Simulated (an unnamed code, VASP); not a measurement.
BiIr in VASP and in the unnamed code

The input INCAR:

```
PREC = Accurate ; ENCUT = 500
EDIFF = 1E-6 ; ISMEAR = 0
SIGMA = 0.05 ; LREAL = F
LASPH = T ; NELM = 120
ALGO = Normal ; ISIF = 2
LWAVE = F ; LCHARG = T
GGA = PE ; LELF = T
LVHAR = T ; NBANDS = 19
GGA_COMPAT = F
```

File KPOINTS:

```
regular mesh
0
Gamma
  10 10 10
```

Contents of POSCAR:

```
BiIr
1.0
    0.0000000000      3.0674769725      3.0674769725
    3.0674769725      0.0000000000      3.0674769725
    3.0674769725      3.0674769725      0.0000000000
Ir Bi
1 1
Direct
    0.0000000000      0.0000000000      0.0000000000
    0.2532600082      0.2532600082      0.2467399918
```

Input for the unnamed code:

```yaml
crystal:
  lattice:
    - [0.0, 3.0674769725, 3.0674769725]
    - [3.0674769725, 0.0, 3.0674769725]
    - [3.0674769725, 3.0674769725, 0.0]
  atoms:
    - { symbol: Ir, position: [0.0, 0.0, 0.0] }
    - { symbol: Bi, position: [0.2532600082, 0.2532600082, 0.2467399918] }
basis:
  ecutwfc: 420
  ecutrho_ratio: 4
kpoints:
  mp_grid: { grid: [10, 10, 10] }
hamiltonian:
  xc: pbe
scf:
  occupations: { method: gaussian, width: 0.05 }
output:
  forces: true
  stress: true
  eigenvalues: true
```

Alike in both runs: task single point; functional PBE; k mesh 10 × 10 × 10; occupations gaussian, width 0.05 eV; no spin polarisation.

```csv
,VASP,unnamed code
version,VASP 6.6.1,unnamed code
potentials or method,"VASP PAW PBE potentials, release 64 (Ir, Bi_d), cutoff 500 eV","scalar-relativistic, plane waves, PAW"
valence electrons in the cell,24,32
```

The unnamed code gave:

- gap on the k mesh at the Fermi level (eV): none
- pressure (GPa): 0.1
- traceless stress, the component that is largest in VASP (GPa): -0.76
- rms of the force components (eV/Å): 0.113

**Question.** Estimate VASP's values.

**Answer.** gap on the k mesh at the Fermi level (eV): none; pressure (GPa): 0.1; traceless stress, the component that is largest in VASP (GPa): -0.77; rms of the force components (eV/Å): 0.114.

Atom by atom the forces differ by 0.001 eV/Å (rms over components). A gap of «none» marks a metal or a gap that the smearing closes. VASP's potentials hold 24 valence electrons a cell and the unnamed code's 32, so a difference there can come from the potentials and not from the codes.

Neither program's run includes spin-orbit coupling.

Run times:

- unnamed code: 6.8 s of wall time on 2 threads of an Arm Neoverse V2, started by `dft run input.yaml --threads 2 --pin off --max-ram 2662MiB --backend cpu --events-out ev --progress --plain --runs-dir out`.

Each run was timed once on a shared host, so it is rough. A time includes anything else that the run computed. The unnamed code was a development build.
